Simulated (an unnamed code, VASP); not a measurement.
## BeTe: VASP beside the unnamed code

The input POSCAR:

```
BeTe
1.0
    0.0000000000      2.8064515486      2.8064515486
    2.8064515486      0.0000000000      2.8064515486
    2.8064515486      2.8064515486      0.0000000000
Te Be
1 1
Direct
    0.7500000000      0.7500000000      0.7500000000
    0.0000000000      0.0000000000      0.0000000000
```

File INCAR.step1:

```
SYSTEM = BeTe
  ALGO = Normal
  EDIFF = 1E-5
  ENCUT = 520
  GGA = PE
  ISIF = 2
  ISMEAR = -1
  LASPH = .TRUE.
  LCHARG = .FALSE.
  LREAL = .FALSE.
  LWAVE = .TRUE.
  NBANDS = 11
  NELM = 80
  PREC = Accurate
  SIGMA = 0.05
```

The input INCAR.step2:

```
SYSTEM = BeTe
  ALGO = Normal
  EDIFF = 1E-7
  ENCUT = 520
  GGA = PE
  HFSCREEN = 0.2079
  ISIF = 2
  ISMEAR = -1
  ISTART = 1
  LASPH = .TRUE.
  LCHARG = .FALSE.
  LHFCALC = .TRUE.
  LREAL = .FALSE.
  LWAVE = .FALSE.
  NBANDS = 11
  NELM = 80
  PREC = Accurate
  PRECFOCK = Normal
  SIGMA = 0.05
```

File KPOINTS:

```
k-points
0
G
  6 6 6
  0 0 0
```

Contents of input:

```
crystal:
  lattice:
    - [0.0, 2.8064515486, 2.8064515486]
    - [2.8064515486, 0.0, 2.8064515486]
    - [2.8064515486, 2.8064515486, 0.0]
  atoms:
    - { symbol: Te, position: [0.75, 0.75, 0.75] }
    - { symbol: Be, position: [0.0, 0.0, 0.0] }
hamiltonian:
  xc: hse06
  pseudopotentials: { kind: paw }
kpoints:
  mp_grid: { grid: [6, 6, 6] }
scf:
  occupations: { method: fermi_dirac, width: 0.05 }
output:
  forces: true
  stress: true
  eigenvalues: true
```

Alike in both runs: task single point; functional HSE06; k mesh 6 × 6 × 6; occupations fermi-dirac, width 0.05 eV; no spin polarisation.

|  | VASP | unnamed code |
| --- | --- | --- |
| version | VASP 6.6.1 | unnamed code |
| potentials or method | VASP PAW PBE potentials, release 64 (Te, Be) | unnamed-code PAW |
| plane-wave cutoff (eV) | 520 | 420 |
| valence electrons in the cell | 8 | 18 |

The unnamed code gave:

```
gap on the k mesh at the Fermi level (eV) : 2.63
least direct gap on the mesh (eV)         : 4.46
pressure (GPa)                            : 0.6
```

Problem. Estimate VASP's values.

Solution. gap on the k mesh at the Fermi level (eV): 2.61; least direct gap on the mesh (eV): 4.46; pressure (GPa): 0.5.

VASP's potentials hold 8 valence electrons a cell and the unnamed code's 18, so a difference there can come from the potentials and not from the codes.

Spin-orbit coupling is off throughout.

Cost of the runs:

- unnamed code: 18 s of wall time on 1 NVIDIA H100 GPU, with 2 threads of an AMD EPYC 7R13 (Zen 3).

Each time is that of a single run on a host shared with other jobs, which can slow it. A time includes anything else that the run computed. The unnamed code was a development build. These times show the scale of the cost.
